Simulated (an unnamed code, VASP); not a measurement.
# One calculation of Sc3Al11, two programs

```
CELL_PARAMETERS angstrom
4.08554 0.00000 0.00000
0.00000 4.08554 0.00000
0.00000 0.00000 27.25661
ATOMIC_POSITIONS crystal
Al 0.00000 0.50000 0.27516
Al 0.50000 0.00000 0.27516
Al 0.50000 0.50000 0.35011
Al 0.00000 0.50000 0.42505
Al 0.50000 0.00000 0.42505
Al 0.50000 0.50000 0.50000
Al 0.00000 0.50000 0.57495
Al 0.50000 0.00000 0.57495
Al 0.50000 0.50000 0.64989
Al 0.00000 0.50000 0.72484
Al 0.50000 0.00000 0.72484
Sc 0.00000 0.00000 0.35011
Sc 0.00000 0.00000 0.50000
Sc 0.00000 0.00000 0.64989
```

Alike in both runs: task single point; functional r2SCAN; k mesh 9 × 9 × 1; occupations gaussian, width 0.1 eV; no spin polarisation.

```csv
,VASP,unnamed code
version,VASP 6.6.1,unnamed code
potentials or method,"VASP PAW PBE potentials, release 64 (Al, Sc_sv)","scalar-relativistic, plane waves, PAW"
plane-wave cutoff (eV),520,500
valence electrons in the cell,66,66
```

VASP gave:

* gap on the k mesh at the Fermi level (eV): none
* rms of the force components (eV/Å): 0.080

Q: What did the unnamed code give for the same quantities?

A: gap on the k mesh at the Fermi level (eV): none; rms of the force components (eV/Å): 0.079.

VASP's potentials were made for PBE, not for r2SCAN. A gap of «none» marks a metal or a gap that the smearing closes.

Time and hardware:

- unnamed code: 87 s of wall time on 1 thread of an Intel Xeon at 2.7 GHz, started by `dft run input.yaml --threads 1 --pin off --max-ram 2560MiB --backend cpu --events-out ev --progress --plain --runs-dir out`.

Each time is that of a single run on a shared host, so it is rough. A run may also have computed things that aren't shown. The unnamed code was a development build.
